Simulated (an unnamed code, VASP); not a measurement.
One calculation of PbO2, two programs

```
Pb O
1.0
     0.00000    2.70199    2.70199
     2.70199    0.00000    2.70199
     2.70199    2.70199    0.00000
Pb O
1 2
Direct
  0.00000 0.00000 0.00000
  0.75000 0.75000 0.75000
  0.25000 0.25000 0.25000
```

Alike in both runs: functional PBEsol-based screened hybrid with a share of 0.25 of exact exchange and HFSCREEN = 0.207; k mesh 5 × 5 × 5; occupations fermi-dirac, width 0.05 eV; no spin polarisation.

|  | VASP | unnamed code |
| --- | --- | --- |
| version | VASP 6.6.1 | unnamed code |
| potentials or method | VASP PAW PBE potentials, release 64 (Pb_d, O) | unnamed-code PAW |
| plane-wave cutoff (eV) | 520 | 420 |
| valence electrons in the cell | 26 | 26 |
| task | single point | band structure |

```tsv
	VASP	unnamed code	unnamed code less VASP
gap on the k mesh at the Fermi level (eV)	none	none	-
pressure (GPa)	-14.9	-15.3	-0.38
```

VASP's potentials were made for PBE, not for PBEsol-based screened hybrid. A gap of «none» marks a metal or a gap that the smearing closes. With one functional, cell and mesh, what is left measures potentials, basis and numerics.

The k mesh is coarse, so the values compare programs but aren't converged. Neither program's run includes spin-orbit coupling.

How long it took:

- unnamed code: 223 s of wall time on 2 threads of an Intel Xeon Platinum 8259CL (Skylake/Cascade Lake), started by `dft run input.yaml --threads 2 --pin off --max-ram 5632MiB --backend cpu --events-out ev --progress --plain --runs-dir out`.

Each time is that of a single run on a shared host, so it is rough. A time includes anything else that the run computed. The unnamed code was a development build.
